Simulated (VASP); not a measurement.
# B5C2 (F-43m) in VASP: relaxation of cell and atoms with PBE

Aim: the relaxation of cell and atoms of B5C2 with PBE.

All numbers are computed with VASP 6.6.1; they aren't measurements. Logs are shortened: lines on timing, memory, paths and dates and some standing lists are left out, and cuts for length are marked.

## (1) The cell of the first run

Symmetry: F-43m, No. 216, cubic system. The conventional cell has a = 6.708 Å, b = 6.708 Å, c = 6.708 Å, α = 90.00°, β = 90.00°, γ = 90.00°. Within 2.1 Å of B (site symmetry -43m) lie 4 B at 1.61 Å. B (site symmetry 3m) has 4 B at 1.61 to 2.11 Å within 2.2 Å. C (site symmetry -43m) has 18 B at 2.76 to 3.35 Å and 4 C at 2.90 Å within 3.6 Å. C (site symmetry -43m) has 16 B at 2.81 to 2.90 Å and 4 C at 2.90 Å within 3.7 Å.

The cell was generated, and may not be a known phase.

## (2) Relaxation of cell and atoms, PBE

The input, INCAR:

```
PREC = Accurate ; ENCUT = 600
EDIFF = 1E-7 ; ISMEAR = 0
SIGMA = 0.2 ; LREAL = F
LASPH = T ; NELM = 120
ALGO = Normal ; ISIF = 3
LWAVE = F ; LCHARG = F
GGA = PE ; IBRION = 2
NSW = 36 ; EDIFFG = -0.08
GGA_COMPAT = F ; NELMIN = 4
```

The input, KPOINTS:

```
Automatic mesh
0
Gamma
  4 4 4
```

The input, POSCAR:

```
B5C2
1.0
    0.0000000000      3.3538022600      3.3538022600
    3.3538022600      0.0000000000      3.3538022600
    3.3538022600      3.3538022600      0.0000000000
B C
5 2
Direct
    0.5000000000      0.5000000000      0.5000000000
    0.3610022000      0.3610022000      0.3610022000
    0.3610022000      0.3610022000      0.9169933900
    0.3610022000      0.9169933900      0.3610022000
    0.9169933900      0.3610022000      0.3610022000
    0.0000000000      0.0000000000      0.0000000000
    0.7500000000      0.7500000000      0.7500000000
```

Potentials or basis: VASP PAW PBE potentials, release 64 (B, C).

Run with:

```
$ cat potpaw_PBE.64/B/POTCAR potpaw_PBE.64/C/POTCAR > POTCAR
$ mpirun -np 1 vasp_std > vasp.out
```

OUTCAR:

```text
PREC = Accurate
   ENCUT = 600
   EDIFF = 1E-7
   ISMEAR = 0
   LREAL = F
   LASPH = T
   NELM = 120
   ISIF = 3
   GGA = PE
   IBRION = 2
   NSW = 36
   EDIFFG = -0.08
   NELMIN = 4

 ion  position               nearest neighbor table
   1  0.500  0.500  0.500-   3 1.61   4 1.61   5 1.61   2 1.61
   2  0.361  0.361  0.361-   1 1.61   3 2.11   4 2.11   5 2.11
   3  0.361  0.361  0.917-   1 1.61   2 2.11   4 2.11   5 2.11
   4  0.361  0.917  0.361-   1 1.61   2 2.11   3 2.11   5 2.11
   5  0.917  0.361  0.361-   1 1.61   2 2.11   3 2.11   4 2.11
   6  0.000  0.000  0.000-
   7  0.750  0.750  0.750-

  LATTYP: Found a face centered cubic cell.
 ALAT       =     6.7076045200

  Lattice vectors:

 A1 = (   0.0000000000,   3.3538022600,   3.3538022600)
 A2 = (   3.3538022600,   0.0000000000,   3.3538022600)
 A3 = (   3.3538022600,   3.3538022600,   0.0000000000)

Analysis of symmetry for initial positions (statically):
=====================================================================
 Subroutine PRICEL returns:
 Original cell was already a primitive cell.

 Routine SETGRP: Setting up the symmetry group for a
 face centered cubic supercell.

 Subroutine GETGRP returns: Found 24 space group operations
 (whereof 24 operations were pure point group operations)
 out of a pool of 48 trial point group operations.

The static configuration has the point symmetry T_d .

Analysis of symmetry for dynamics (positions and initial velocities):
=====================================================================
 Subroutine PRICEL returns:
 Original cell was already a primitive cell.

 Routine SETGRP: Setting up the symmetry group for a
 face centered cubic supercell.

 Subroutine GETGRP returns: Found 24 space group operations
 (whereof 24 operations were pure point group operations)
 out of a pool of 48 trial point group operations.

The dynamic configuration has the point symmetry T_d .

 Subroutine INISYM returns: Found 24 space group operations
 (whereof 24 operations are pure point group operations),
 and found     1 'primitive' translations

----------------------------------------------------------------------------------------

                                     Primitive cell

  volume of cell :      75.4471

  direct lattice vectors                    reciprocal lattice vectors
     0.000000000  3.353802260  3.353802260    -0.149084520  0.149084520  0.149084520
     3.353802260  0.000000000  3.353802260     0.149084520 -0.149084520  0.149084520
     3.353802260  3.353802260  0.000000000     0.149084520  0.149084520 -0.149084520

  length of vectors
     4.742992642  4.742992642  4.742992642     0.258221963  0.258221963  0.258221963

  position of ions in fractional coordinates (direct lattice)
     0.500000000  0.500000000  0.500000000
     0.361002200  0.361002200  0.361002200
     0.361002200  0.361002200  0.916993390
     0.361002200  0.916993390  0.361002200
     0.916993390  0.361002200  0.361002200
     0.000000000  0.000000000  0.000000000
     0.750000000  0.750000000  0.750000000

  ion indices of the primitive-cell ions
   primitive index   ion index
                 1           1
                 2           2
                 3           3
                 4           4
                 5           5
                 6           6
                 7           7

----------------------------------------------------------------------------------------

 KPOINTS: Automatic mesh

Automatic generation of k-mesh.
 Grid dimensions read from file:
 generate k-points for:    4    4    4

 Generating k-lattice:

  Cartesian coordinates                     Fractional coordinates (reciprocal lattice)
    -0.037271130  0.037271130  0.037271130     0.250000000  0.000000000  0.000000000
     0.037271130 -0.037271130  0.037271130     0.000000000  0.250000000  0.000000000
     0.037271130  0.037271130 -0.037271130     0.000000000  0.000000000  0.250000000

  Length of vectors
     0.064555491  0.064555491  0.064555491

  Shift w.r.t. Gamma in fractional coordinates (k-lattice)
     0.000000000  0.000000000  0.000000000

 Subroutine IBZKPT returns following result:
 ===========================================

 Found      8 irreducible k-points:

 Following reciprocal coordinates:
            Coordinates               Weight
  0.000000  0.000000  0.000000      1.000000
  0.250000  0.000000  0.000000      8.000000
  0.500000  0.000000  0.000000      4.000000
  0.250000  0.250000  0.000000      6.000000
  0.500000  0.250000  0.000000     24.000000
 -0.250000  0.250000  0.000000     12.000000
  0.500000  0.500000  0.000000      3.000000
 -0.250000  0.500000  0.250000      6.000000
   k-points           NKPTS =      8   k-points in BZ     NKDIM =      8   number of bands    NBANDS=     15
   number of dos      NEDOS =    301   number of ions     NIONS =      7
   total plane-waves  NPLWV =  64000
   dimension x,y,z NGX =    40 NGY =   40 NGZ =   40
   dimension x,y,z NGXF=    80 NGYF=   80 NGZF=   80
   ions per type =               5   2
   NGX,Y,Z   is equivalent  to a cutoff of  14.02, 14.02, 14.02 a.u.
   NGXF,Y,Z  is equivalent  to a cutoff of  28.04, 28.04, 28.04 a.u.
 SYSTEM =  unknown system
   PREC   = accura    normal or accurate (medium, high low for compatibility)
   ISTART =      0    job   : 0-new  1-cont  2-samecut
   ICHARG =      2    charge: 1-file 2-atom 10-const
   ISPIN  =      1    spin polarized calculation?
   LNONCOLLINEAR =      F non collinear calculations
   LSORBIT =      F    spin-orbit coupling
   LASPH  =      T    aspherical Exc in radial PAW
   ENCUT  =  600.0 eV  44.10 Ry    6.64 a.u.   9.47  9.47  9.47*2*pi/ulx,y,z
   NELM   =    120;   NELMIN=  4; NELMDL= -5     # of ELM steps
   EDIFF  = 0.1E-06   stopping-criterion for ELM
   LREAL  =      F    real-space projection
   EDIFFG = -.8E-01   stopping-criterion for IOM
   NSW    =     36    number of steps for IOM
   IBRION =      2    ionic relax: 0-MD 1-quasi-New 2-CG
   NFREE  =      1    steps in history (QN), initial steepest desc. (CG)
   ISIF   =      3    stress and relaxation
   ISYM   =      2    0-nonsym 1-usesym 2-fastsym
   POTIM  = 0.5000    time-step for ionic-motion
   TEBEG  =    0.0;   TEEND  =   0.0 temperature during run
   PSTRESS=    0.0 pullay stress
   NELECT =      23.0000    total number of electrons
   NUPDOWN=      -1.0000    fix difference up-down
   EMIN   =  10.00;   EMAX   =-10.00  energy-range for DOS
   EFERMI =   0.00;   METHOD = LEGACY
   ISMEAR =     0;   SIGMA  =   0.20  broadening in eV -4-tet -1-fermi 0-gaus
   EFERMI_NEDOS =   21; number of points for ismear=-14 and -15
   IALGO  =     38    algorithm
   IMIX   =      4    mixing-type and parameters
     AMIX     =   0.40;   BMIX     =  1.00
     AMIX_MAG =   1.60;   BMIX_MAG =  1.00
  volume/ion in A,a.u.               =      10.78        72.73
  Fermi-wavevector in a.u.,A,eV,Ry     =   1.101801  2.082103 16.517015  1.213966
  Thomas-Fermi vector in A             =   2.238234
   LORBIT       =      0    0 simple, 1 ext, 2 COOP (PROOUT), +10 PAW based schemes
   GGA     = PE    functional components
   LHFCALC =     F    Hartree Fock is set to
   AEXX    =    0.0000 exact exchange contribution
   IVDW    =     0    specifies the selected vdW correction
   LEPSILON=     F    determine dielectric tensor
   LRPA    =     F    only Hartree local field effects (RPA)
 conjugate gradient relaxation of ions
 non-spin polarized calculation
 Gauss-broadening in eV      SIGMA  =   0.20
  energy-cutoff  :      600.00
  volume of cell :       75.45
 maximum number of plane-waves:      2565
 NGX is ok and might be reduce to    40

--------------------------------------- Ionic step        1  -------------------------------------------

 number of electron      23.0000000 magnetization

 Free energy of the ion-electron system (eV)
  ---------------------------------------------------
  ext. energy  EPLUGINS =         0.00000000
  ---------------------------------------------------
  free energy    TOTEN  =       -33.55107594 eV

  energy without entropy =      -33.44599833  energy(sigma->0) =      -33.49853714

------------------------ aborting loop because EDIFF is reached ----------------------------------------

  FORCE on cell =-STRESS in cart. coord.  units (eV):
  Direction    XX          YY          ZZ          XY          YZ          ZX
  --------------------------------------------------------------------------------------
  -------------------------------------------------------------------------------------
  Total       -8.8854941     -8.8854941     -8.8854941     -0.0000000     -0.0000000      0.0000000
  in kB     -188.6904029   -188.6904029   -188.6904029     -0.0000000     -0.0000000      0.0000000
  external PRESSURE =    -188.6904029 kB  Pullay stress =       0.0000000 kB
[... 190 lines left out ...]
  energy  without entropy=      -35.7991348892  energy(sigma->0) =      -35.85254271

--------------------------------------- Ionic step        6  -------------------------------------------

 number of electron      23.0000000 magnetization

 Free energy of the ion-electron system (eV)
  ---------------------------------------------------
  ext. energy  EPLUGINS =         0.00000000
  ---------------------------------------------------
  free energy    TOTEN  =       -35.90871033 eV

  energy without entropy =      -35.80026034  energy(sigma->0) =      -35.85448533

 E-fermi :   4.3861     XC(G=0): -11.2428

 val. band max:        4.3702908336   @ k =   0.5000   0.2500   0.0000
 cond. band min:       4.4283462887   @ k =   0.5000   0.2500   0.0000
 fundamental gap:      0.0580554550
 Fermi energy:         4.3860680887

 k-point     1 :       0.0000    0.0000    0.0000
  band No.  band energies     occupation
      1     -10.2947      2.00000
      2      -5.4013      2.00000
      3      -2.9277      2.00000
      4      -1.7212      2.00000
      5      -0.4074      2.00000
      6      -0.4074      2.00000
      7      -0.4074      2.00000
      8       0.6472      2.00000
      9       0.6472      2.00000
     10       0.6472      2.00000
     11       2.9207      2.00000
     12       2.9207      2.00000
     13       2.9207      2.00000
     14       4.5595      0.22003
     15       4.5595      0.22003
[... 158 lines left out ...]
  FREE ENERGIE OF THE ION-ELECTRON SYSTEM (eV)
  ---------------------------------------------------
  free  energy   TOTEN  =       -35.9087103341 eV

  energy  without entropy=      -35.8002603357  energy(sigma->0) =      -35.85448533

 reached required accuracy - stopping structural energy minimisation
```

Run time: 1.7 min. Hardware: 1 thread of Intel Xeon (Emerald Rapids), shared host; peak memory 0.23 GiB.

Results:

```
Free energy                           : -35.9087 eV
Relaxed volume                        : 8.66 Å³/atom
Relaxed cell                          : a = 4.410 Å, b = 4.410 Å, c = 4.410 Å, α = 60.00°, β = 60.00°, γ = 60.00°
Space group after relaxing (to 0.1 Å) : F-43m (No. 216)
Energy gained by relaxing             : 336.8 meV/atom
Ionic steps                           : 6
Pressure after relaxing               : 0.1 GPa
Largest force after relaxing          : 0.039 eV/Å
Band gap on the k mesh                : zero (an odd number of electrons rules out a gap without spin polarisation)
```

Forces in eV/Å, atoms in the order of the input:
```
B    0.000  0.000  0.000
B    0.023  0.023  0.023
B   -0.023 -0.023  0.023
B   -0.023  0.023 -0.023
B    0.023 -0.023 -0.023
C    0.000  0.000  0.000
C    0.000  0.000  0.000
```

The path:
| step | energy change (eV) | largest force (eV/Å) | pressure (GPa) | volume (Å³) |
| --- | --- | --- | --- | --- |
| 1 | 0.0000 | 3.7291 | -18.87 | 75.45 |
| 2 | -2.1993 | 1.8342 | -1.86 | 62.42 |
| 3 | -2.2663 | 0.5201 | -6.72 | 64.08 |
| 4 | -2.2675 | 0.6734 | -6.16 | 63.87 |
| 5 | -2.3549 | 0.0828 | 1.37 | 60.12 |
| 6 | -2.3576 | 0.0394 | 0.15 | 60.65 |

Final structure:
```
B C
1.0
     0.00000    3.11849    3.11849
     3.11849    0.00000    3.11849
     3.11849    3.11849    0.00000
B C
5 2
Direct
  0.50000 0.50000 0.50000
  0.34914 0.34914 0.34914
  0.34914 0.34914 0.95256
  0.34914 0.95256 0.34914
  0.95256 0.34914 0.34914
  0.00000 0.00000 0.00000
  0.75000 0.75000 0.75000
```

Levels at points of the mesh, in eV from the Fermi level:
| k point | band 9 | band 10 | band 11 | band 12 | band 13 | band 14 | band 15 |
| --- | --- | --- | --- | --- | --- | --- | --- |
| (0.00, 0.00, 0.00) | -3.74 | -3.74 | -1.47 | -1.47 | -1.47 | 0.17 | 0.17 |
| (0.50, 0.00, 0.00) | -3.34 | -1.44 | -0.27 | -0.27 | 1.35 | 1.35 | 1.48 |
| (0.50, 0.50, 0.00) | -0.68 | -0.68 | 0.88 | 0.92 | 0.92 | 1.53 | 2.02 |

Caveat: the k points lie up to 0.44 Å⁻¹ apart in the final cell, too coarse for converged energies and pressures of a metal; the volume moved by over 15 % at a fixed basis, so the end points are rough; the highest band is partly filled, so the run has too few bands; an odd number of electrons without spin polarisation forces a metal; a magnetic or distorted state may lie lower; the relaxation stopped at a loose force limit of 0.08 eV/Å, so its end isn't a converged minimum.

The gap in the log of VASP goes by the Fermi energy; the results here count the filled bands.